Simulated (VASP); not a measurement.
# BAs (R3m) in VASP: notebook, part 2 of 3

VASP 6.6.1. Earlier steps stand in the parts before.

**3. Electric field gradients, LDA (equal xy, yz and zx shear strains of +1 %)**

Contents of INCAR:

```
SYSTEM = BAs
PREC     = Accurate       ! precision mode
ENCUT    = 420            ! plane-wave cutoff, eV
EDIFF    = 1E-8           ! SCF threshold, eV
ISMEAR   = -1             ! smearing method
SIGMA    = 0.03           ! smearing width, eV
LREAL    = .FALSE.        ! projectors in reciprocal space
LASPH    = .TRUE.         ! aspherical terms in the spheres
NELM     = 120            ! most SCF steps
ALGO     = Normal         ! electronic algorithm
ISIF     = 2              ! what is computed and relaxed
LWAVE    = .FALSE.        ! write WAVECAR
LCHARG   = .FALSE.        ! write CHGCAR
GGA      = CA             ! functional
LEFG     = .TRUE.       
NBANDS   = 11             ! bands
GGA_COMPAT= .FALSE.
```

Contents of KPOINTS:

```
regular mesh
0
G
  15 15 15
  0 0 0
```

Contents of POSCAR:

```
BAs
1.0
    0.0238850000      2.4004425000      2.4004425000
    2.4004425000      0.0238850000      2.4004425000
    2.4004425000      2.4004425000      0.0238850000
B As
1 1
Direct
    0.0000000000      0.0000000000      0.0000000000
    0.7500000000      0.7500000000      0.7500000000
```

Potentials or basis: VASP PAW LDA potentials, release 64 (B, As).

The run is started by

```
$ cat potpaw_LDA.64/B/POTCAR potpaw_LDA.64/As/POTCAR > POTCAR
$ mpirun -np 1 vasp_std > vasp.out
```

OUTCAR:

```text
SYSTEM = BAs
   PREC = Accurate
   ENCUT = 420
   EDIFF = 1E-8
   ISMEAR = -1
   LREAL = .FALSE.
   LASPH = .TRUE.
   NELM = 120
   ISIF = 2
   GGA = CA

 ion  position               nearest neighbor table
   1  0.000  0.000  0.000-   2 2.06   2 2.06   2 2.06   2 2.09
   2  0.750  0.750  0.750-   1 2.06   1 2.06   1 2.06   1 2.09

  LATTYP: Found a trigonal (rhomboedric) cell.
 ALAT       =     3.3948223643
 COS(alpha) =     0.5099250056

  Lattice vectors:

 A1 = (   0.0238850000,   2.4004425000,   2.4004425000)
 A2 = (   2.4004425000,   0.0238850000,   2.4004425000)
 A3 = (   2.4004425000,   2.4004425000,   0.0238850000)

Analysis of symmetry for initial positions (statically):
=====================================================================
 Subroutine PRICEL returns:
 Original cell was already a primitive cell.

 Routine SETGRP: Setting up the symmetry group for a
 trigonal (rhombohedral) supercell.
[... 523 lines left out ...]
  energy-cutoff  :      420.00
  volume of cell :       27.25
      direct lattice vectors                 reciprocal lattice vectors
     0.023885000  2.400442500  2.400442500    -0.211429872  0.209346819  0.209346819
     2.400442500  0.023885000  2.400442500     0.209346819 -0.211429872  0.209346819
     2.400442500  2.400442500  0.023885000     0.209346819  0.209346819 -0.211429872

 POSITION                                       TOTAL-FORCE (eV/Angst)
 -----------------------------------------------------------------------------------
      0.00000      0.00000      0.00000        -0.063086     -0.063086     -0.063086
      3.61858      3.61858      3.61858         0.063086      0.063086      0.063086
 -----------------------------------------------------------------------------------
    total drift:                                0.000053      0.000053      0.000053

  FREE ENERGIE OF THE ION-ELECTRON SYSTEM (eV)
  ---------------------------------------------------
  free  energy   TOTEN  =       -12.9166025839 eV

  energy  without entropy=      -12.9166025839  energy(sigma->0) =      -12.91660258

 Electric field gradients (V/A^2)
---------------------------------------------------------------------
 ion       V_xx      V_yy      V_zz      V_xy      V_xz      V_yz
---------------------------------------------------------------------
   1       0.000    -0.000     0.000     0.580     0.580     0.580
   2       0.000     0.000     0.000     6.198     6.198     6.198
---------------------------------------------------------------------

 Electric field gradients after diagonalization (V/A^2)
 (convention: |V_zz| > |V_xx| > |V_yy|)
----------------------------------------------------------------------
 ion       V_xx      V_yy      V_zz     asymmetry (V_yy - V_xx)/ V_zz
----------------------------------------------------------------------
   1      -0.580    -0.580     1.160       0.000
   2      -6.198    -6.198    12.395       0.000
----------------------------------------------------------------------

           NMR quadrupolar parameters

 Cq : quadrupolar parameter    Cq=e*Q*V_zz/h
 eta: asymmetry parameters     (V_yy - V_xx)/ V_zz
 Q  : nuclear electric quadrupole moment in mb (millibarn)
----------------------------------------------------------------------
 ion       Cq(MHz)       eta       Q (mb)
----------------------------------------------------------------------
   1       0.003       0.000       1.000
   2       0.030       0.000       1.000
----------------------------------------------------------------------
```

OSZICAR:

```text
N       E                     dE             d eps       ncg     rms          rms(c)
DAV:   1     0.760670252115E+01    0.76067E+01   -0.32915E+03  7592   0.538E+02
DAV:   2    -0.130508114886E+02   -0.20658E+02   -0.19738E+02 10094   0.945E+01
DAV:   3    -0.136382733150E+02   -0.58746E+00   -0.58639E+00  9406   0.149E+01
DAV:   4    -0.136397658805E+02   -0.14926E-02   -0.14925E-02  8345   0.877E-01
DAV:   5    -0.136397684091E+02   -0.25286E-05   -0.25286E-05  9167   0.377E-02    0.502E+00
DAV:   6    -0.130091028811E+02    0.63067E+00   -0.16887E+00  8144   0.517E+00    0.236E+00
DAV:   7    -0.129297106779E+02    0.79392E-01   -0.19085E-01  8981   0.217E+00    0.893E-01
DAV:   8    -0.129165706239E+02    0.13140E-01   -0.23231E-02  8765   0.792E-01    0.978E-02
DAV:   9    -0.129165955205E+02   -0.24897E-04   -0.76780E-04  8557   0.169E-01    0.573E-02
DAV:  10    -0.129166011507E+02   -0.56302E-05   -0.75773E-05  8084   0.487E-02    0.125E-02
DAV:  11    -0.129166027171E+02   -0.15663E-05   -0.19902E-06  9218   0.868E-03    0.119E-02
DAV:  12    -0.129166025826E+02    0.13442E-06   -0.79045E-07  8285   0.373E-03    0.310E-03
DAV:  13    -0.129166025839E+02   -0.12894E-08   -0.34823E-08  8935   0.118E-03
   1 F= -.12916603E+02 E0= -.12916603E+02  d E =-.349697E-10
```

Wall time 41 s (1 thread of Intel Xeon Platinum 8375C at 2.90GHz (Ice Lake), shared host); peak memory 0.19 GiB.

Results:

| Quantity | Value |
| --- | --- |
| Free energy | -12.9166 eV |
| Pressure | -3.0 GPa |
| Largest force | 0.109 eV/Å |
| Band gap on the k mesh | 1.11 eV, indirect (least direct gap 3.01 eV) |

Forces in eV/Å, atoms in the order of the input:
```
B   -0.063 -0.063 -0.063
As   0.063  0.063  0.063
```

Stress tensor (GPa, compression positive):
```
-3.02 -1.62 -1.62
-1.62 -3.02 -1.62
-1.62 -1.62 -3.02
```

Electric field gradients, principal values (V/Å²):
```
atom   least  middle  greatest (by size)
 1 B  -0.580  -0.580               1.160
2 As  -6.198  -6.198              12.395
```

Caveat: the cell differs from its parent crystal (equal xy, yz and zx shear strains of +1 %); without QUAD_EFG the Cq values of the log hold for a quadrupole moment of 1 mb, not for the nuclei. A k mesh can miss the band edges.

**4. Electric field gradients, LDA (equal xy, yz and zx shear strains of +1 %)**

Contents of INCAR:

```
ALGO = Normal
EDIFF = 1E-8
ENCUT = 420
GGA = CA
GGA_COMPAT = False
ISIF = 2
ISMEAR = -1
LASPH = True
LCHARG = False
LEFG = True
LREAL = False
LWAVE = False
NBANDS = 11
NELM = 120
PREC = Accurate
SIGMA = 0.03
```

Contents of KPOINTS:

```
k-points
0
Gamma
  15 15 15
```

POSCAR is that of step 3.

Potentials or basis: VASP PAW LDA potentials, release 64 (B, As).

The run is started by

```
$ cat potpaw_LDA.64/B/POTCAR potpaw_LDA.64/As/POTCAR > POTCAR
$ mpirun -np 1 vasp_std > vasp.out
```

OUTCAR:

```text
EDIFF = 1E-8
   ENCUT = 420
   GGA = CA
   ISIF = 2
   ISMEAR = -1
   LASPH = True
   LREAL = False
   NELM = 120
   PREC = Accurate

 ion  position               nearest neighbor table
   1  0.000  0.000  0.000-   2 2.06   2 2.06   2 2.06   2 2.09
   2  0.750  0.750  0.750-   1 2.06   1 2.06   1 2.06   1 2.09

  LATTYP: Found a trigonal (rhomboedric) cell.
 ALAT       =     3.3948223643
 COS(alpha) =     0.5099250056

  Lattice vectors:

 A1 = (   0.0238850000,   2.4004425000,   2.4004425000)
 A2 = (   2.4004425000,   0.0238850000,   2.4004425000)
 A3 = (   2.4004425000,   2.4004425000,   0.0238850000)

Analysis of symmetry for initial positions (statically):
=====================================================================
 Subroutine PRICEL returns:
 Original cell was already a primitive cell.

 Routine SETGRP: Setting up the symmetry group for a
 trigonal (rhombohedral) supercell.

 Subroutine GETGRP returns: Found  6 space group operations
 (whereof  6 operations were pure point group operations)
 out of a pool of 12 trial point group operations.

The static configuration has the point symmetry C_3v.

Analysis of symmetry for dynamics (positions and initial velocities):
=====================================================================
 Subroutine PRICEL returns:
 Original cell was already a primitive cell.

 Routine SETGRP: Setting up the symmetry group for a
 trigonal (rhombohedral) supercell.

 Subroutine GETGRP returns: Found  6 space group operations
 (whereof  6 operations were pure point group operations)
 out of a pool of 12 trial point group operations.

The dynamic configuration has the point symmetry C_3v.

 Subroutine INISYM returns: Found  6 space group operations
 (whereof  6 operations are pure point group operations),
 and found     1 'primitive' translations

----------------------------------------------------------------------------------------

                                     Primitive cell

  volume of cell :      27.2504

  direct lattice vectors                    reciprocal lattice vectors
     0.023885000  2.400442500  2.400442500    -0.211429872  0.209346819  0.209346819
     2.400442500  0.023885000  2.400442500     0.209346819 -0.211429872  0.209346819
     2.400442500  2.400442500  0.023885000     0.209346819  0.209346819 -0.211429872

  length of vectors
     3.394822364  3.394822364  3.394822364     0.363805954  0.363805954  0.363805954

  position of ions in fractional coordinates (direct lattice)
     0.000000000  0.000000000  0.000000000
     0.750000000  0.750000000  0.750000000

  ion indices of the primitive-cell ions
   primitive index   ion index
                 1           1
                 2           2

----------------------------------------------------------------------------------------

 KPOINTS: k-points

Automatic generation of k-mesh.
 Grid dimensions read from file:
 generate k-points for:   15   15   15

 Generating k-lattice:

  Cartesian coordinates                     Fractional coordinates (reciprocal lattice)
[... 72 lines left out ...]
   NUPDOWN=      -1.0000    fix difference up-down
   EMIN   =  10.00;   EMAX   =-10.00  energy-range for DOS
   EFERMI =   0.00;   METHOD = LEGACY
   ISMEAR =    -1;   SIGMA  =   0.03  broadening in eV -4-tet -1-fermi 0-gaus
   EFERMI_NEDOS =   21; number of points for ismear=-14 and -15
   IALGO  =     38    algorithm
   IMIX   =      4    mixing-type and parameters
     AMIX     =   0.40;   BMIX     =  1.00
     AMIX_MAG =   1.60;   BMIX_MAG =  1.00
  volume/ion in A,a.u.               =      13.63        91.95
  Fermi-wavevector in a.u.,A,eV,Ry     =   1.088046  2.056108 16.107163  1.183843
  Thomas-Fermi vector in A             =   2.224218
   LORBIT       =      0    0 simple, 1 ext, 2 COOP (PROOUT), +10 PAW based schemes
   GGA     = CA    functional components
   LHFCALC =     F    Hartree Fock is set to
   AEXX    =    0.0000 exact exchange contribution
   IVDW    =     0    specifies the selected vdW correction
   LEPSILON=     F    determine dielectric tensor
   LRPA    =     F    only Hartree local field effects (RPA)
 non-spin polarized calculation
  energy-cutoff  :      420.00
  volume of cell :       27.25
 maximum number of plane-waves:       544
   NGX = 11   NGY = 11   NGZ = 11

 number of electron       7.9999999 magnetization

 Free energy of the ion-electron system (eV)
  ---------------------------------------------------
  ext. energy  EPLUGINS =         0.00000000
  ---------------------------------------------------
  free energy    TOTEN  =       -12.91660258 eV

  energy without entropy =      -12.91660258  energy(sigma->0) =      -12.91660258

 E-fermi :   6.6856     XC(G=0): -10.7843

 val. band max:        6.1682192292   @ k =   0.0000   0.0000   0.0000
 cond. band min:       7.2737843747   @ k =   0.4000   0.4000  -0.0000
 fundamental gap:      1.1055651455
 Fermi energy:         6.6855922011

 k-point     1 :       0.0000    0.0000    0.0000
  band No.  band energies     occupation
      1      -9.2205      2.00000
      2       6.1347      2.00000
      3       6.1682      2.00000
      4       6.1682      2.00000
      5       9.1795      0.00000
      6       9.5074      0.00000
      7       9.5074      0.00000
      8      10.8833      0.00000
      9      15.5201      0.00000
     10      19.1933      0.00000
     11      19.1933      0.00000
[... 309 lines left out ...]
 k-point    24 :       0.2000    0.1333   -0.0000
  band No.  band energies     occupation
      1      -8.5695      2.00000
      2       3.3874      2.00000
      3       4.4150      2.00000
      4       4.6900      2.00000
      5       8.6216      0.00000
      6      11.2608      0.00000
      7      11.6492      0.00000
      8      12.2699      0.00000
      9      15.9402      0.00000
     10      17.8119      0.00000
     11      19.3743      0.00000

 [... further k-points ...]
[... 5 lines left out ...]
  --------------------------------------------------------------------------------------
  -------------------------------------------------------------------------------------
  Total       -0.5135405     -0.5135405     -0.5135405     -0.2763259     -0.2763259     -0.2763259
  in kB      -30.1933998    -30.1933998    -30.1933998    -16.2464665    -16.2464665    -16.2464665
  external PRESSURE =     -30.1933998 kB  Pullay stress =       0.0000000 kB

 VOLUME and BASIS-vectors are now :
 -----------------------------------------------------------------------------
  energy-cutoff  :      420.00
  volume of cell :       27.25
      direct lattice vectors                 reciprocal lattice vectors
     0.023885000  2.400442500  2.400442500    -0.211429872  0.209346819  0.209346819
     2.400442500  0.023885000  2.400442500     0.209346819 -0.211429872  0.209346819
     2.400442500  2.400442500  0.023885000     0.209346819  0.209346819 -0.211429872

 POSITION                                       TOTAL-FORCE (eV/Angst)
 -----------------------------------------------------------------------------------
      0.00000      0.00000      0.00000        -0.063086     -0.063086     -0.063086
      3.61858      3.61858      3.61858         0.063086      0.063086      0.063086
 -----------------------------------------------------------------------------------
    total drift:                                0.000053      0.000053      0.000053

  FREE ENERGIE OF THE ION-ELECTRON SYSTEM (eV)
  ---------------------------------------------------
  free  energy   TOTEN  =       -12.9166025839 eV

  energy  without entropy=      -12.9166025839  energy(sigma->0) =      -12.91660258

 Electric field gradients (V/A^2)
---------------------------------------------------------------------
 ion       V_xx      V_yy      V_zz      V_xy      V_xz      V_yz
---------------------------------------------------------------------
   1       0.000    -0.000     0.000     0.580     0.580     0.580
   2       0.000     0.000     0.000     6.198     6.198     6.198
---------------------------------------------------------------------

 Electric field gradients after diagonalization (V/A^2)
 (convention: |V_zz| > |V_xx| > |V_yy|)
----------------------------------------------------------------------
 ion       V_xx      V_yy      V_zz     asymmetry (V_yy - V_xx)/ V_zz
----------------------------------------------------------------------
   1      -0.580    -0.580     1.160       0.000
   2      -6.198    -6.198    12.395       0.000
----------------------------------------------------------------------

           NMR quadrupolar parameters

 Cq : quadrupolar parameter    Cq=e*Q*V_zz/h
 eta: asymmetry parameters     (V_yy - V_xx)/ V_zz
 Q  : nuclear electric quadrupole moment in mb (millibarn)
----------------------------------------------------------------------
 ion       Cq(MHz)       eta       Q (mb)
----------------------------------------------------------------------
   1       0.003       0.000       1.000
   2       0.030       0.000       1.000
----------------------------------------------------------------------
```

stdout:

```text
POSCAR found type information on POSCAR B As
 POSCAR found :  2 types and       2 ions
 scaLAPACK will be used
 LDA part: xc-table for (Slater(with rela. corr.)+CA(PZ))
 , standard interpolation
 POSCAR, INCAR and KPOINTS ok, starting setup
 FFT: planning ... GRIDC
 FFT: planning ... GRID_SOFT
 FFT: planning ... GRID
 WAVECAR not read
 entering main loop
ion   1

ion   2
```

Run time: 44 s. Hardware: 1 thread of Intel Xeon Platinum 8375C at 2.90GHz (Ice Lake), shared host; peak memory 0.19 GiB.

What came out:

```yaml
Free_energy: -12.9166 eV
Pressure: -3.0 GPa
Largest_force: 0.109 eV/Å
Band_gap_on_the_k_mesh: 1.11 eV, indirect (least direct gap 3.01 eV)
```

Forces in eV/Å, atoms in the order of the input:
```
B   -0.063 -0.063 -0.063
As   0.063  0.063  0.063
```

Stress tensor (GPa, compression positive):
```
-3.02 -1.62 -1.62
-1.62 -3.02 -1.62
-1.62 -1.62 -3.02
```

Levels at points of the mesh, in eV from the valence-band top:
| k point | band 1 | band 2 | band 3 | band 4 | band 5 | band 6 | band 7 | band 8 |
| --- | --- | --- | --- | --- | --- | --- | --- | --- |
| (0.00, 0.00, 0.00) | -15.39 | -0.03 | 0.00 | 0.00 | 3.01 | 3.34 | 3.34 | 4.72 |

Electric field gradients, principal values (V/Å²):
| atom | least | middle | greatest (by size) |
| --- | --- | --- | --- |
| 1 B | -0.580 | -0.580 | 1.160 |
| 2 As | -6.198 | -6.198 | 12.395 |

Caveat: the cell differs from its parent crystal (equal xy, yz and zx shear strains of +1 %); without QUAD_EFG the Cq values of the log hold for a quadrupole moment of 1 mb, not for the nuclei. A k mesh can miss the band edges.

[end of part 2 of 3]
